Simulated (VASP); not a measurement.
A run of VASP 6.6.1 is set up as follows.

The input INCAR:

```
  ALGO = Normal
  EDIFF = 1E-6
  ENCUT = 520
  GGA = PE
  ISIF = 2
  ISMEAR = 0
  LASPH = T
  LCHARG = F
  LREAL = F
  LWAVE = F
  NBANDS = 54
  NELM = 100
  PREC = Accurate
  SIGMA = 0.03
```

Contents of KPOINTS:

```
k-points
0
Gamma
  10 10 10
```

POSCAR

```
FeGe
1.0
    4.3986857678      0.0000000000      0.0000000000
    0.0000000000      4.3986857678      0.0000000000
    0.0000000000      0.0000000000      4.3986857678
Fe Ge
4 4
Direct
    0.1401913717      0.1401913717      0.1401913717
    0.3598086283      0.8598086283      0.6401913717
    0.6401913717      0.3598086283      0.8598086283
    0.8598086283      0.6401913717      0.3598086283
    0.8411015830      0.8411015830      0.8411015830
    0.6588984170      0.1588984170      0.3411015830
    0.3411015830      0.6588984170      0.1588984170
    0.1588984170      0.3411015830      0.6588984170
```

Potentials or basis: VASP PAW PBE potentials, release 64 (Fe, Ge_d).

Launch:

```bash
$ cat potpaw_PBE.64/Fe/POTCAR potpaw_PBE.64/Ge_d/POTCAR > POTCAR
$ mpirun -np 1 vasp_std > vasp.out
```

Q: What does it give for the pressure?

A: 42.2 GPa.

Q: Predict the band gap on the k mesh.

A: 0.10 eV (least direct gap 0.14 eV).

Q: What does it give for the largest force?

A: 0.037 eV/Å.

Forces in eV/Å, atoms in the order of the input:
```
Fe   0.022  0.022  0.022
Fe  -0.022 -0.022  0.022
Fe   0.022 -0.022 -0.022
Fe  -0.022  0.022 -0.022
Ge   0.001  0.001  0.001
Ge  -0.001 -0.001  0.001
Ge   0.001 -0.001 -0.001
Ge  -0.001  0.001 -0.001
```

Caveat: the cell stands under pressure. Spin polarisation is off, so any magnetic state and its effect on volume and gap are missing.

Time and hardware: the PBE single point behind this (8 atoms in its input) took 5.8 min on one MPI rank of Intel Xeon 8259CL. The host was shared with other jobs.
